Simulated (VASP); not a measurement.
Set up this calculation in VASP 6.6.1, as the native input.

| Property | Result |
| --- | --- |
| Task | single point |
| Functional | LDA |
| Potentials or basis | VASP PAW LDA potentials, release 64 (Si) |
| Cutoff | 520 eV |
| k mesh | 11 × 11 × 1 |
| Occupations | fermi-dirac, width 0.05 eV |
| Spin | no spin polarisation |
| Dipole correction | yes |
| Further INCAR settings | ALGO = Normal; EDIFF = 1e-07; NBANDS = 8 |

The structure of Si lies in POSCAR:

```
Si
1.0
    2.3993200000      0.0000000000      0.0000000000
    0.0000000000      2.4179400000      0.0000000000
    0.0000000000      0.0000000000     23.8000000000
Si
1
Direct
    0.5000000000      0.5000000000      0.2941200000
```

One way to write it, as run:

INCAR

```
ALGO = Normal
DIPOL = 0.5 0.5 0.294
EDIFF = 1E-7
ENCUT = 520
GGA = CA
IDIPOL = 3
ISIF = 2
ISMEAR = -1
LASPH = T
LCHARG = F
LDIPOL = T
LREAL = F
LWAVE = F
NBANDS = 8
NELM = 100
PREC = Accurate
SIGMA = 0.05
```

KPOINTS

```
k-points
0
Gamma
  11 11 1
```

Potentials or basis: VASP PAW LDA potentials, release 64 (Si).

Launch:

```bash
$ cat potpaw_LDA.64/Si/POTCAR > POTCAR
$ mpirun -np 1 vasp_std > vasp.out
```

Results of the run:

```yaml
Band_gap_on_the_k_mesh: zero (band 2 reaches -3.02 eV, above the bottom of band 3 at -3.48 eV)
```

Run time: 52 s on 1 thread of Intel Xeon 6975P-C, on a shared host, peak memory 0.19 GiB.
